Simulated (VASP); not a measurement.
Here is a VASP 6.6.1 calculation.

INCAR

```
PREC     = Accurate       # precision mode
ENCUT    = 500            # plane-wave cutoff, eV
EDIFF    = 1E-7           # SCF threshold, eV
ISMEAR   = 0              # smearing method
SIGMA    = 0.1            # smearing width, eV
LREAL    = False          # projectors in reciprocal space
LASPH    = True           # aspherical terms in the spheres
NELM     = 120            # most SCF steps
ALGO     = Normal         # electronic algorithm
ISIF     = 4              # what is computed and relaxed
LWAVE    = False          # write WAVECAR
LCHARG   = False          # write CHGCAR
GGA      = PE             # functional
IBRION   = 2              # ionic algorithm
NSW      = 50             # ionic steps
EDIFFG   = -0.01          # ionic threshold
GGA_COMPAT= False        
NELMIN   = 4
```

Contents of KPOINTS:

```
Automatic mesh
0
Gamma
  24 24 14
```

POSCAR

```
Ru
1.0
    2.6649438003      0.0000000000      0.0000000000
   -1.3324719002      2.3079090307      0.0000000000
    0.0000000000      0.0000000000      4.2082966625
Ru
2
Direct
    0.3333333333      0.6666666667      0.2500000000
    0.6666666667      0.3333333333      0.7500000000
```

Potentials or basis: VASP PAW PBE potentials, release 64 (Ru_pv).

The run is started by

```bash
$ cat potpaw_PBE.64/Ru_pv/POTCAR > POTCAR
$ mpirun -np 1 vasp_std > vasp.out
```

(1) Estimate the band gap on the k mesh.

Results:

(1) zero (bands 14 and 15 overlap by 3.43 eV).

Cost: the PBE cell relaxation behind this (2 atoms in its input) needed 5.3 min of wall time on one MPI rank of virtual AMD Turin. The host was shared with other jobs, which can slow a run.
